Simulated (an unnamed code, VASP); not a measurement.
## Ti4PdS8 in VASP and in the unnamed code

```
Ti S Pd
1.0
     6.82000    0.00000    0.00000
    -3.41000    5.90629    0.00000
     0.00000    0.00000   14.90000
Ti S Pd
4 8 1
Direct
  0.00744 0.01199 0.16880
  0.00758 0.51225 0.16881
  0.50758 0.01216 0.16289
  0.50765 0.51213 0.16881
  0.33256 0.18715 0.26598
  0.17422 0.34545 0.07540
  0.33251 0.66208 0.26599
  0.17560 0.84614 0.07487
  0.85758 0.18711 0.26598
  0.67352 0.34407 0.07486
  0.84089 0.67879 0.26208
  0.67354 0.84615 0.07487
  0.50756 0.01212 0.33578
```

Alike in both runs: functional PBEsol; k mesh 4 × 4 × 1; occupations gaussian, width 0.15 eV; no spin polarisation.

The unnamed code relaxed the structure, and its values are those at the end. VASP's run is a single point on that final structure, the one shown.

|  | VASP | unnamed code |
| --- | --- | --- |
| version | VASP 6.6.1 | unnamed code |
| potentials or method | VASP PAW PBE potentials, release 64 (Ti_sv, S, Pd) | scalar-relativistic, plane waves, PAW |
| plane-wave cutoff (eV) | 400 | 420 |
| valence electrons in the cell | 106 | 114 |

VASP gave:

```
rms of the force components (eV/Å) : 0.011
```

Problem. Estimate the unnamed code's values.

Solution. rms of the force components (eV/Å): 0.000.

VASP's potentials were made for PBE, not for PBEsol. VASP's potentials hold 106 valence electrons a cell and the unnamed code's 114, so a difference there can come from the potentials and not from the codes.

Cost of the runs:

|  | VASP | unnamed code |
| --- | --- | --- |
| wall time | not given | 84 s |
| run on | 1 core | 4 threads |
| processor | virtual AMD Turin | Arm Neoverse V2 |
| launch command | `mpirun -np 1 vasp_std > vasp.out` | `dft run input.yaml --threads 4 --pin off --max-ram 10240MiB --backend cpu --events-out ev --progress --plain --runs-dir out` |

Each run was timed once on a host shared with other jobs, which can slow it. The unnamed code's time covers its whole relaxation, of 13 steps. The unnamed code was a development build. These times show the scale of the cost.
